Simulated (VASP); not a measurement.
# Tl12Cu (a cell with a defect) in VASP: relaxation of the atoms with PBEsol

Aim: the relaxation of the atoms of Tl12Cu (a cell with a defect) with PBEsol.

Everything below comes from runs of VASP 6.6.1. Logs are shortened: lines on timing, memory, paths and dates and some standing lists are left out, and cuts for length are marked.

**1. The cell of the first run**

The cell holds a defect, 13 atoms: a = 6.920 Å, b = 10.380 Å, c = 5.533 Å, α = 90.00°, β = 90.00°, γ = 120.00°.

**2. Relaxation of the atoms, PBEsol**

The input, INCAR:

```
PREC = Accurate
ENCUT = 520
EDIFF = 1E-7
ISMEAR = -1
SIGMA = 0.05
LREAL = False
LASPH = True
NELM = 100
ALGO = Normal
ISIF = 2
LWAVE = False
LCHARG = False
GGA = PS
IBRION = 2
NSW = 45
EDIFFG = -0.08
KPAR = 4
```

The input, KPOINTS:

```
regular mesh
0
Gamma
  2 2 3
```

The input, POSCAR:

```
Tl12Cu
1.0
    6.9200000000      0.0000000000      0.0000000000
   -5.1900000000      8.9893440000      0.0000000000
    0.0000000000      0.0000000000      5.5325400000
Tl Cu
12 1
Direct
    0.0000000000      0.0000000000      0.0000000000
    0.1666667000      0.2222222000      0.5000000000
    0.0000000000      0.3333333000      0.0000000000
    0.1666667000      0.5555556000      0.5000000000
    0.0000000000      0.6666667000      0.0000000000
    0.1666667000      0.8888889000      0.5000000000
    0.5000000000      0.0000000000      0.0000000000
    0.6666667000      0.2222222000      0.5000000000
    0.5000000000      0.3333333000      0.0000000000
    0.6666667000      0.5555556000      0.5000000000
    0.5000000000      0.6666667000      0.0000000000
    0.6666667000      0.8888889000      0.5000000000
    0.8272646000      0.1065476000      0.7555452000
```

Potentials or basis: VASP PAW PBE potentials, release 64 (Tl_d, Cu).

On the command line:

```
> cat potpaw_PBE.64/Tl_d/POTCAR potpaw_PBE.64/Cu/POTCAR > POTCAR
> mpirun -np 4 vasp_std > vasp.out
```

OUTCAR:

```text
PREC = Accurate
   ENCUT = 520
   EDIFF = 1E-7
   ISMEAR = -1
   LREAL = False
   LASPH = True
   NELM = 100
   ISIF = 2
   GGA = PS
   IBRION = 2
   NSW = 45
   EDIFFG = -0.08

 ion  position               nearest neighbor table
   1  0.000  0.000  0.000-  13 2.41  12 3.41  12 3.41   2 3.41   2 3.41   6 3.41   6 3.41   3 3.46
                             5 3.46   9 3.46  11 3.46   7 3.46   7 3.46
   2  0.167  0.222  0.500-  13 2.48   9 3.41   9 3.41   1 3.41   1 3.41   3 3.41   3 3.41   6 3.46
                            12 3.46   8 3.46   8 3.46  10 3.46   4 3.46
   3  0.000  0.333  0.000-  13 2.45   8 3.41   8 3.41   2 3.41   2 3.41   4 3.41   4 3.41   1 3.46
                             7 3.46   9 3.46   9 3.46  11 3.46   5 3.46
   4  0.167  0.556  0.500-  11 3.41  11 3.41   5 3.41   5 3.41   3 3.41   3 3.41   6 3.46  12 3.46
                            10 3.46  10 3.46   8 3.46   2 3.46
   5  0.000  0.667  0.000-  10 3.41  10 3.41   6 3.41   6 3.41   4 3.41   4 3.41   1 3.46   7 3.46
                            11 3.46  11 3.46   9 3.46   3 3.46
   6  0.167  0.889  0.500-   7 3.41   7 3.41   5 3.41   5 3.41   1 3.41   1 3.41   4 3.46   2 3.46
                             8 3.46  10 3.46  12 3.46  12 3.46
   7  0.500  0.000  0.000-  13 2.38   6 3.41   6 3.41   8 3.41   8 3.41  12 3.41  12 3.41  11 3.46
                             9 3.46   3 3.46   5 3.46   1 3.46   1 3.46
   8  0.667  0.222  0.500-  13 2.45   3 3.41   3 3.41   7 3.41   7 3.41   9 3.41   9 3.41  12 3.46
                             6 3.46   2 3.46   2 3.46   4 3.46  10 3.46
   9  0.500  0.333  0.000-   2 3.41   2 3.41   8 3.41   8 3.41  10 3.41  10 3.41   7 3.46   1 3.46
                             3 3.46   3 3.46   5 3.46  11 3.46
  10  0.667  0.556  0.500-   5 3.41   5 3.41  11 3.41  11 3.41   9 3.41   9 3.41  12 3.46   6 3.46
                             4 3.46   4 3.46   2 3.46   8 3.46
  11  0.500  0.667  0.000-   4 3.41   4 3.41  12 3.41  12 3.41  10 3.41  10 3.41   7 3.46   1 3.46
                             5 3.46   5 3.46   3 3.46   9 3.46
  12  0.667  0.889  0.500-  13 2.41   1 3.41   1 3.41  11 3.41  11 3.41   7 3.41   7 3.41  10 3.46
                             8 3.46   2 3.46   4 3.46   6 3.46   6 3.46
  13  0.827  0.107  0.756-   7 2.38   1 2.41  12 2.41   3 2.45   8 2.45   2 2.48

  LATTYP: Found a simple monoclinic cell.
 ALAT       =     6.9200000000
 B/A-ratio  =     0.7995000000
 C/A-ratio  =     1.3228756993
 COS(beta)  =    -0.1889822302

  Lattice vectors:

 A1 = (   6.9200000000,   0.0000000000,   0.0000000000)
 A2 = (   0.0000000000,   0.0000000000,   5.5325400000)
 A3 = (  -1.7300000000,  -8.9893440000,   0.0000000000)

Analysis of symmetry for initial positions (statically):
=====================================================================
 Subroutine PRICEL returns:
 Original cell was already a primitive cell.

 Routine SETGRP: Setting up the symmetry group for a
[... 153 lines left out ...]
   IVDW    =     0    specifies the selected vdW correction
   LEPSILON=     F    determine dielectric tensor
   LRPA    =     F    only Hartree local field effects (RPA)
 conjugate gradient relaxation of ions
 non-spin polarized calculation
  energy-cutoff  :      520.00
  volume of cell :      344.16
 maximum number of plane-waves:      9300
 NGX is ok and might be reduce to    54

--------------------------------------- Ionic step        1  -------------------------------------------

 number of electron     166.9999993 magnetization

 Free energy of the ion-electron system (eV)
  ---------------------------------------------------
  ext. energy  EPLUGINS =         0.00000000
  ---------------------------------------------------
  free energy    TOTEN  =       -33.57136604 eV

  energy without entropy =      -33.51714646  energy(sigma->0) =      -33.54425625

------------------------ aborting loop because EDIFF is reached ----------------------------------------

  FORCE on cell =-STRESS in cart. coord.  units (eV):
  Direction    XX          YY          ZZ          XY          YZ          ZX
  --------------------------------------------------------------------------------------
  -------------------------------------------------------------------------------------
  Total        7.6803659     15.0648706      6.1634461      1.5219988     -0.0009330     -0.2004725
  in kB       35.7547575     70.1321789     28.6929717      7.0854304     -0.0043434     -0.9332689
  external PRESSURE =      44.8599694 kB  Pullay stress =       0.0000000 kB
[... 122 lines left out ...]
  FREE ENERGIE OF THE ION-ELECTRON SYSTEM (eV)
  ---------------------------------------------------
  free  energy   TOTEN  =       -34.5109923732 eV

  energy  without entropy=      -34.4622003439  energy(sigma->0) =      -34.48659636

[... ionic steps 4 to 9 ...]

--------------------------------------- Ionic step       10  -------------------------------------------

 number of electron     167.0000011 magnetization

------------------------ aborting loop because EDIFF is reached ----------------------------------------
[... 89 lines left out ...]
--------------------------------------- Ionic step       12  -------------------------------------------

 number of electron     167.0000008 magnetization

 Free energy of the ion-electron system (eV)
  ---------------------------------------------------
  ext. energy  EPLUGINS =         0.00000000
  ---------------------------------------------------
  free energy    TOTEN  =       -34.59158743 eV

  energy without entropy =      -34.54486079  energy(sigma->0) =      -34.56822411

 E-fermi :   6.7323     XC(G=0): -10.5974

 val. band max:        6.6270183499   @ k =   0.0000   0.0000   0.3333
 cond. band min:       6.7420266454   @ k =   0.5000   0.5000   0.0000
 fundamental gap:      0.1150082955
 Fermi energy:         6.7322807047

 k-point     1 :       0.0000    0.0000    0.0000
  band No.  band energies     occupation
      1      -5.1925      2.00000
      2      -5.1389      2.00000
      3      -5.1350      2.00000
      4      -5.0776      2.00000
      5      -5.0762      2.00000
      6      -5.0589      2.00000
[... 773 lines left out ...]
     94      10.0310      0.00000
     95      10.0663      0.00000
 [bands above 95 left out]

------------------------ aborting loop because EDIFF is reached ----------------------------------------

  FORCE on cell =-STRESS in cart. coord.  units (eV):
  Direction    XX          YY          ZZ          XY          YZ          ZX
  --------------------------------------------------------------------------------------
  -------------------------------------------------------------------------------------
  Total        3.2049790     10.0066865      0.9463831      2.3047904     -0.0441613     -0.0696845
  in kB       14.9202849     46.5845835      4.4057405     10.7295959     -0.2055861     -0.3244055
  external PRESSURE =      21.9702030 kB  Pullay stress =       0.0000000 kB
[... 28 lines left out ...]
  FREE ENERGIE OF THE ION-ELECTRON SYSTEM (eV)
  ---------------------------------------------------
  free  energy   TOTEN  =       -34.5915874296 eV

  energy  without entropy=      -34.5448607929  energy(sigma->0) =      -34.56822411

 reached required accuracy - stopping structural energy minimisation
```

CONTCAR:

```text
Tl12Cu
   1.00000000000000
     6.9199999999999999    0.0000000000000000    0.0000000000000000
    -5.1900000000000004    8.9893439999999991    0.0000000000000000
     0.0000000000000000    0.0000000000000000    5.5325400000000000
  Tl              Cu
    12     1
Direct
     0.0057486585680149    0.9886199296386468    0.0314870594265383
     0.1932665956197849    0.2329025259005530    0.4739734854644024
     0.0069751625824412    0.3508402195403856    0.0163771066771960
     0.1717792682641793    0.5551891910940159    0.5059354238513513
     0.9880826575318226    0.6600078612623808    0.0044120487170802
     0.1753031743120754    0.8895299097953682    0.5274705715304718
     0.4728293575981674    0.9886295399867713    0.0282374296900343
     0.6600245092992003    0.2333655339536962    0.4697320226805287
     0.4905433987149725    0.3320748082552075    0.9746249334063193
     0.6774736078515060    0.5613832256324209    0.4957191114978923
     0.4943359668738322    0.6665665455508728    0.9929469777380959
     0.6590020077745832    0.8704521685904519    0.4840824399805425
     0.8319004350094219    0.1103195407992147    0.7505465893395473

  0.00000000E+00  0.00000000E+00  0.00000000E+00
  0.00000000E+00  0.00000000E+00  0.00000000E+00
  0.00000000E+00  0.00000000E+00  0.00000000E+00
  0.00000000E+00  0.00000000E+00  0.00000000E+00
  0.00000000E+00  0.00000000E+00  0.00000000E+00
  0.00000000E+00  0.00000000E+00  0.00000000E+00
  0.00000000E+00  0.00000000E+00  0.00000000E+00
  0.00000000E+00  0.00000000E+00  0.00000000E+00
  0.00000000E+00  0.00000000E+00  0.00000000E+00
  0.00000000E+00  0.00000000E+00  0.00000000E+00
  0.00000000E+00  0.00000000E+00  0.00000000E+00
  0.00000000E+00  0.00000000E+00  0.00000000E+00
  0.00000000E+00  0.00000000E+00  0.00000000E+00
```

Run time: 17 min. Hardware: 4 MPI ranks of Intel Xeon Platinum 8259CL at 2.50GHz (Skylake/Cascade Lake), shared host; peak memory 0.6 GiB.

Results:

```yaml
Free_energy: -34.5916 eV
Energy_gained_by_relaxing: 78.5 meV/atom
Ionic_steps: 12
Pressure_after_relaxing: 2.2 GPa
Largest_force_after_relaxing: 0.048 eV/Å
Band_gap_on_the_k_mesh: zero (an odd number of electrons rules out a gap without spin polarisation)
```

Forces in eV/Å, atoms in the order of the input:
```
Tl   0.011  0.010 -0.012
Tl  -0.023 -0.011  0.009
Tl  -0.012  0.038 -0.026
Tl   0.004  0.002  0.003
Tl   0.004  0.023  0.003
Tl   0.008  0.004  0.012
Tl  -0.003  0.001  0.001
Tl   0.003 -0.013  0.016
Tl  -0.007 -0.002 -0.019
Tl  -0.002 -0.018 -0.002
Tl  -0.006 -0.006  0.003
Tl   0.013 -0.040  0.020
Cu   0.010  0.011 -0.009
```

Stress tensor (GPa, compression positive):
```
 1.49  1.07 -0.03
 1.07  4.66 -0.02
-0.03 -0.02  0.44
```

The path:
```csv
step,energy change (eV),largest force (eV/Å),pressure (GPa)
1,0.0000,2.3245,4.49
2,-0.7400,0.8816,3.05
3,-0.9396,0.3861,2.35
4,-0.9448,0.3549,2.41
5,-0.9448,0.3479,2.41
6,-0.9697,0.2264,2.35
7,-0.9806,0.1840,2.30
8,-0.9903,0.1428,2.28
9,-1.0029,0.1061,2.23
10,-1.0103,0.0826,2.22
11,-1.0174,0.0906,2.20
12,-1.0202,0.0479,2.20
```

Final structure:
```yaml
crystal:
  lattice:
    - [6.92000, 0.00000, 0.00000]
    - [-5.19000, 8.98934, 0.00000]
    - [0.00000, 0.00000, 5.53254]
  atoms:
    - { symbol: Tl, position: [0.00575, 0.98862, 0.03149] }
    - { symbol: Tl, position: [0.19327, 0.23290, 0.47397] }
    - { symbol: Tl, position: [0.00698, 0.35084, 0.01638] }
    - { symbol: Tl, position: [0.17178, 0.55519, 0.50594] }
    - { symbol: Tl, position: [0.98808, 0.66001, 0.00441] }
    - { symbol: Tl, position: [0.17530, 0.88953, 0.52747] }
    - { symbol: Tl, position: [0.47283, 0.98863, 0.02824] }
    - { symbol: Tl, position: [0.66002, 0.23337, 0.46973] }
    - { symbol: Tl, position: [0.49054, 0.33207, 0.97462] }
    - { symbol: Tl, position: [0.67747, 0.56138, 0.49572] }
    - { symbol: Tl, position: [0.49434, 0.66657, 0.99295] }
    - { symbol: Tl, position: [0.65900, 0.87045, 0.48408] }
    - { symbol: Cu, position: [0.83190, 0.11032, 0.75055] }
```

Caveat: the k points lie up to 0.46 Å⁻¹ apart, too coarse for converged energies and pressures of a metal; the PAW data sets were made with another functional, which shifts forces and pressure a little; spin-orbit coupling is left out, which moves the levels of the heavy elements; the relaxation stopped at a loose force limit of 0.08 eV/Å, so its end isn't a converged minimum.

The gap in the log of VASP goes by the Fermi energy; the results here count the filled bands.